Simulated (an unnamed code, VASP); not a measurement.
# LiH in VASP and in the unnamed code

File INCAR:

```
SYSTEM = LiH
PREC = Accurate
ENCUT = 600
EDIFF = 1E-7
ISMEAR = 0
SIGMA = 0.1
LREAL = .False.
LASPH = .True.
NELM = 80
ALGO = Normal
ISIF = 3
LWAVE = .False.
LCHARG = .False.
GGA = PE
IBRION = 2
NSW = 90
EDIFFG = -0.04
```

File KPOINTS:

```
regular mesh
0
Gamma
  6 6 6
  0 0 0
```

The input POSCAR:

```
LiH
1.0
    0.0000000000      2.7089274600      2.7089274600
    2.7089274600      0.0000000000      2.7089274600
    2.7089274600      2.7089274600      0.0000000000
Li H
1 1
Direct
    0.0000000000      0.0000000000      0.0000000000
    0.7500000000      0.7500000000      0.7500000000
```

Input for the unnamed code:

```yaml
crystal:
  lattice:
    - [0.0, 2.70892746, 2.70892746]
    - [2.70892746, 0.0, 2.70892746]
    - [2.70892746, 2.70892746, 0.0]
  atoms:
    - { symbol: Li, position: [0.0, 0.0, 0.0] }
    - { symbol: H, position: [0.75, 0.75, 0.75] }
basis:
  ecutwfc: 420
kpoints:
  mp_grid: { grid: [6, 6, 6] }
hamiltonian:
  xc: pbe
scf:
  occupations: { method: gaussian, width: 0.1 }
  lower_state_search: "off"
output:
  forces: true
  stress: true
  eigenvalues: true
relax:
  adjacent_minimum: "off"
  f_tol: 0.04
  max_steps: 70
  cell: { stress_tol: 0.4 }
```

Change from the starting cell: ordered vacancies on the anion sites of fluorite (F-43m, No. 216).

Alike in both runs: task relaxation of cell and atoms; functional PBE; k mesh 6 × 6 × 6; occupations gaussian, width 0.1 eV; no spin polarisation.

```csv
,VASP,unnamed code
version,VASP 6.6.1,unnamed code
potentials or method,"VASP PAW PBE potentials, release 64 (Li_sv, H), cutoff 600 eV","scalar-relativistic, plane waves, PAW"
valence electrons in the cell,4,4
```

|  | VASP | unnamed code | unnamed code less VASP |
| --- | --- | --- | --- |
| gap on the k mesh at the Fermi level, each at its own relaxed structure (eV) | 4.31 | 4.29 | -0.020 |
| relaxed volume (Å³/atom) | 9.74 | 9.87 | +0.125 |
| relaxed length of the cell vector where the two differ most in proportion (Å) | 3.021 | 3.033 | +0.0129 |

Noted on VASP's run: the cutoff is under 1.25 times that of the potentials, so the pressure is a little rough; the volume moved by over 15 %.

Run times:

|  | VASP | unnamed code |
| --- | --- | --- |
| wall time | not given | 4.1 s |
| run on | 1 core | 1 thread |
| processor | AMD EPYC 7R13 | Arm Neoverse V2 |
| launch command | `mpirun -np 1 vasp_std > vasp.out` | `dft run input.yaml --threads 1 --pin off --max-ram 2048MiB --backend cpu --events-out ev --progress --plain --runs-dir out` |

Each time is that of a single run on a host shared with other jobs, which can slow it. The unnamed code's time covers its whole relaxation, of 7 steps. The unnamed code was a development build.
